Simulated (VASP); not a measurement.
# SrTiO3 (Pm-3m) in VASP: single point with LDA

Aim: the single point of SrTiO3 with LDA.

Program: VASP 6.6.1. These are calculated values, not measurements. Logs are shortened: lines on timing, memory, paths and dates and some standing lists are left out, and cuts for length are marked.

## (1) The cell of the first run

It takes space group Pm-3m (No. 221, cubic). The conventional cell has a = 3.855 Å, b = 3.855 Å, c = 3.855 Å, α = 90.00°, β = 90.00°, γ = 90.00°. Within 3.6 Å of Sr (site symmetry m-3m) lie 12 O at 2.73 Å and 8 Ti at 3.34 Å. Within 2.6 Å of O (site symmetry 4/mmm) lie 2 Ti at 1.93 Å. Ti (site symmetry m-3m) has 6 O at 1.93 Å within 2.6 Å.

## (2) Single point, LDA

Contents of INCAR:

```
SYSTEM = SrTiO3
PREC     = Accurate       ! precision mode
ENCUT    = 600            ! plane-wave cutoff, eV
EDIFF    = 1E-6           ! SCF threshold, eV
ISMEAR   = 0              ! smearing method
SIGMA    = 0.02           ! smearing width, eV
LREAL    = .False.        ! projectors in reciprocal space
LASPH    = .True.         ! aspherical terms in the spheres
NELM     = 120            ! most SCF steps
ALGO     = Normal         ! electronic algorithm
ISIF     = 2              ! what is computed and relaxed
LWAVE    = .False.        ! write WAVECAR
LCHARG   = .False.        ! write CHGCAR
GGA      = CA             ! functional
NBANDS   = 28             ! bands
GGA_COMPAT= .False.
```

Contents of KPOINTS:

```
regular mesh
0
Gamma
  8 8 8
  0 0 0
```

Contents of POSCAR:

```
SrTiO3
1.0
    3.8547969694      0.0000000000      0.0000000000
    0.0000000000      3.8547969694      0.0000000000
    0.0000000000      0.0000000000      3.8547969694
Sr O Ti
1 3 1
Direct
    0.0000000000      0.0000000000      0.0000000000
    0.5000000000      0.5000000000      0.0000000000
    0.0000000000      0.5000000000      0.5000000000
    0.5000000000      0.0000000000      0.5000000000
    0.5000000000      0.5000000000      0.5000000000
```

Potentials or basis: VASP PAW LDA potentials, release 64 (Sr_sv, O, Ti_sv).

Launch:

```
$ cat potpaw_LDA.64/Sr_sv/POTCAR potpaw_LDA.64/O/POTCAR potpaw_LDA.64/Ti_sv/POTCAR > POTCAR
$ mpirun -np 1 vasp_std > vasp.out
```

OUTCAR:

```text
SYSTEM = SrTiO3
   PREC = Accurate
   ENCUT = 600
   EDIFF = 1E-6
   ISMEAR = 0
   LREAL = .False.
   LASPH = .True.
   NELM = 120
   ISIF = 2
   GGA = CA

 ion  position               nearest neighbor table
   1  0.000  0.000  0.000-   2 2.73   3 2.73   4 2.73   3 2.73   4 2.73   2 2.73   3 2.73   3 2.73
                             2 2.73   4 2.73   4 2.73   2 2.73   5 3.34   5 3.34   5 3.34   5 3.34
   2  0.500  0.500  0.000-   5 1.93   5 1.93   1 2.73   1 2.73   1 2.73   1 2.73
   3  0.000  0.500  0.500-   5 1.93   5 1.93   1 2.73   1 2.73   1 2.73   1 2.73
   4  0.500  0.000  0.500-   5 1.93   5 1.93   1 2.73   1 2.73   1 2.73   1 2.73
   5  0.500  0.500  0.500-   2 1.93   3 1.93   4 1.93   2 1.93   4 1.93   3 1.93   1 3.34   1 3.34
                             1 3.34   1 3.34   1 3.34   1 3.34   1 3.34   1 3.34

  LATTYP: Found a simple cubic cell.
 ALAT       =     3.8547969694

  Lattice vectors:

 A1 = (   3.8547969694,   0.0000000000,   0.0000000000)
 A2 = (   0.0000000000,   3.8547969694,   0.0000000000)
 A3 = (   0.0000000000,   0.0000000000,   3.8547969694)

Analysis of symmetry for initial positions (statically):
=====================================================================
 Subroutine PRICEL returns:
 Original cell was already a primitive cell.

 Routine SETGRP: Setting up the symmetry group for a
 simple cubic supercell.

 Subroutine GETGRP returns: Found 48 space group operations
 (whereof 48 operations were pure point group operations)
 out of a pool of 48 trial point group operations.

The static configuration has the point symmetry O_h .

Analysis of symmetry for dynamics (positions and initial velocities):
=====================================================================
 Subroutine PRICEL returns:
 Original cell was already a primitive cell.

 Routine SETGRP: Setting up the symmetry group for a
 simple cubic supercell.

 Subroutine GETGRP returns: Found 48 space group operations
 (whereof 48 operations were pure point group operations)
 out of a pool of 48 trial point group operations.

The dynamic configuration has the point symmetry O_h .

 Subroutine INISYM returns: Found 48 space group operations
 (whereof 48 operations are pure point group operations),
 and found     1 'primitive' translations

----------------------------------------------------------------------------------------

                                     Primitive cell

  volume of cell :      57.2802

[... 92 lines left out ...]
   ENCUT  =  600.0 eV  44.10 Ry    6.64 a.u.   7.70  7.70  7.70*2*pi/ulx,y,z
   NELM   =    120;   NELMIN=  2; NELMDL= -5     # of ELM steps
   EDIFF  = 0.1E-05   stopping-criterion for ELM
   LREAL  =      F    real-space projection
   EDIFFG = 0.1E-04   stopping-criterion for IOM
   NSW    =      0    number of steps for IOM
   IBRION =     -1    ionic relax: 0-MD 1-quasi-New 2-CG
   NFREE  =      0    steps in history (QN), initial steepest desc. (CG)
   ISIF   =      2    stress and relaxation
   ISYM   =      2    0-nonsym 1-usesym 2-fastsym
   POTIM  = 0.5000    time-step for ionic-motion
   TEBEG  =    0.0;   TEEND  =   0.0 temperature during run
   PSTRESS=    0.0 pullay stress
   NELECT =      40.0000    total number of electrons
   NUPDOWN=      -1.0000    fix difference up-down
   EMIN   =  10.00;   EMAX   =-10.00  energy-range for DOS
   EFERMI =   0.00;   METHOD = LEGACY
   ISMEAR =     0;   SIGMA  =   0.02  broadening in eV -4-tet -1-fermi 0-gaus
   EFERMI_NEDOS =   21; number of points for ismear=-14 and -15
   IALGO  =     38    algorithm
   IMIX   =      4    mixing-type and parameters
     AMIX     =   0.40;   BMIX     =  1.00
     AMIX_MAG =   1.60;   BMIX_MAG =  1.00
  volume/ion in A,a.u.               =      11.46        77.31
  Fermi-wavevector in a.u.,A,eV,Ry     =   1.452424  2.744683 28.701960  2.109535
  Thomas-Fermi vector in A             =   2.569807
   LORBIT       =      0    0 simple, 1 ext, 2 COOP (PROOUT), +10 PAW based schemes
   GGA     = CA    functional components
   LHFCALC =     F    Hartree Fock is set to
   AEXX    =    0.0000 exact exchange contribution
   IVDW    =     0    specifies the selected vdW correction
   LEPSILON=     F    determine dielectric tensor
   LRPA    =     F    only Hartree local field effects (RPA)
 non-spin polarized calculation
 Gauss-broadening in eV      SIGMA  =   0.02
  energy-cutoff  :      600.00
  volume of cell :       57.28
 maximum number of plane-waves:      1936
 NGX is ok and might be reduce to    32
   NGX = 15   NGY = 15   NGZ = 15

 number of electron      39.9999998 magnetization

 Free energy of the ion-electron system (eV)
  ---------------------------------------------------
  ext. energy  EPLUGINS =         0.00000000
  ---------------------------------------------------
  free energy    TOTEN  =       -44.18352810 eV

  energy without entropy =      -44.18352810  energy(sigma->0) =      -44.18352810

 E-fermi :   4.3579     XC(G=0): -11.9985

 val. band max:        4.2045543689   @ k =   0.5000   0.5000   0.5000
 cond. band min:       6.0207561350   @ k =   0.0000   0.0000   0.0000
 fundamental gap:      1.8162017661
 Fermi energy:         4.3578681871

 k-point     1 :       0.0000    0.0000    0.0000
  band No.  band energies     occupation
      1     -51.3642      2.00000
      2     -28.1762      2.00000
      3     -28.0448      2.00000
      4     -28.0448      2.00000
      5     -28.0448      2.00000
      6     -13.0684      2.00000
[... 733 lines left out ...]
     27      12.7521      0.00000
     28      13.0931      0.00000

 [... further k-points ...]
[... 5 lines left out ...]
  --------------------------------------------------------------------------------------
  -------------------------------------------------------------------------------------
  Total        0.2810653      0.2810653      0.2810653     -0.0000000     -0.0000000      0.0000000
  in kB        7.8616412      7.8616412      7.8616412     -0.0000000     -0.0000000      0.0000000
  external PRESSURE =       7.8616412 kB  Pullay stress =       0.0000000 kB

 VOLUME and BASIS-vectors are now :
 -----------------------------------------------------------------------------
  energy-cutoff  :      600.00
  volume of cell :       57.28
      direct lattice vectors                 reciprocal lattice vectors
     3.854796969  0.000000000  0.000000000     0.259417035  0.000000000  0.000000000
     0.000000000  3.854796969  0.000000000     0.000000000  0.259417035  0.000000000
     0.000000000  0.000000000  3.854796969     0.000000000  0.000000000  0.259417035

 POSITION                                       TOTAL-FORCE (eV/Angst)
 -----------------------------------------------------------------------------------
      0.00000      0.00000      0.00000         0.000000      0.000000      0.000000
      1.92740      1.92740      0.00000         0.000000      0.000000      0.000000
      0.00000      1.92740      1.92740         0.000000      0.000000      0.000000
      1.92740      0.00000      1.92740         0.000000      0.000000      0.000000
      1.92740      1.92740      1.92740         0.000000      0.000000      0.000000
 -----------------------------------------------------------------------------------
    total drift:                                0.000000     -0.000000     -0.000000

  FREE ENERGIE OF THE ION-ELECTRON SYSTEM (eV)
  ---------------------------------------------------
  free  energy   TOTEN  =       -44.1835281002 eV

  energy  without entropy=      -44.1835281002  energy(sigma->0) =      -44.18352810
```

OSZICAR:

```text
N       E                     dE             d eps       ncg     rms          rms(c)
DAV:   1     0.454966848548E+03    0.45497E+03   -0.23306E+04  1960   0.177E+03
DAV:   2    -0.305290807097E+01   -0.45802E+03   -0.43756E+03  2232   0.469E+02
DAV:   3    -0.515632639925E+02   -0.48510E+02   -0.48047E+02  2664   0.144E+02
DAV:   4    -0.540064707888E+02   -0.24432E+01   -0.24385E+01  3020   0.275E+01
DAV:   5    -0.540622392366E+02   -0.55768E-01   -0.55752E-01  2636   0.362E+00    0.282E+01
DAV:   6    -0.443858527231E+02    0.96764E+01   -0.51196E+01  2756   0.652E+01    0.170E+01
DAV:   7    -0.443013122571E+02    0.84540E-01   -0.73165E+00  2528   0.211E+01    0.119E+01
DAV:   8    -0.443013646553E+02   -0.52398E-04   -0.17036E+00  2256   0.139E+01    0.319E+00
DAV:   9    -0.441905630135E+02    0.11080E+00   -0.42483E-01  2320   0.690E+00    0.100E+00
DAV:  10    -0.441894240297E+02    0.11390E-02   -0.89432E-02  2608   0.210E+00    0.710E-01
DAV:  11    -0.441835606876E+02    0.58633E-02   -0.27809E-02  2940   0.154E+00    0.115E-01
DAV:  12    -0.441835390746E+02    0.21613E-04   -0.19032E-03  2384   0.542E-01    0.820E-02
DAV:  13    -0.441835468953E+02   -0.78207E-05   -0.43084E-04  2564   0.211E-01    0.460E-02
DAV:  14    -0.441835316096E+02    0.15286E-04   -0.44372E-05  2592   0.626E-02    0.196E-02
DAV:  15    -0.441835281523E+02    0.34573E-05   -0.19389E-05  2728   0.326E-02    0.795E-03
DAV:  16    -0.441835281002E+02    0.52095E-07   -0.26029E-06  1876   0.182E-02
   1 F= -.44183528E+02 E0= -.44183528E+02  d E =-.199500E-29
```

stdout:

```text
POSCAR found type information on POSCAR SrO Ti
 POSCAR found :  3 types and       5 ions
 scaLAPACK will be used
 LDA part: xc-table for (Slater(with rela. corr.)+CA(PZ))
 , standard interpolation
 POSCAR, INCAR and KPOINTS ok, starting setup
 FFT: planning ... GRIDC
 FFT: planning ... GRID_SOFT
 FFT: planning ... GRID
 WAVECAR not read
 entering main loop
```

Wall time 74 s (1 thread of Intel Xeon 8481C, shared host); peak memory 0.2 GiB.

What came out:

```
Free energy            : -44.1835 eV
Pressure               : 0.8 GPa
Band gap on the k mesh : 1.82 eV (least direct gap 2.15 eV)
```

Levels at points of the mesh, in eV from the valence-band top:
```tsv
k point	band 16	band 17	band 18	band 19	band 20	band 21	band 22	band 23	band 24	band 25
(0.00, 0.00, 0.00)	-1.26	-1.26	-0.33	-0.33	-0.33	1.82	1.82	1.82	4.60	4.60
(0.50, 0.00, 0.00)	-2.50	-2.50	-2.17	-0.73	-0.73	2.01	3.94	3.94	4.65	6.96
(0.50, 0.50, 0.00)	-3.08	-1.71	-1.62	-1.62	-0.10	3.95	3.95	4.41	5.67	8.01
(0.50, 0.50, 0.50)	-3.89	-3.89	0.00	0.00	0.00	4.68	4.68	4.68	7.00	7.00
```

A k mesh can miss the band edges.
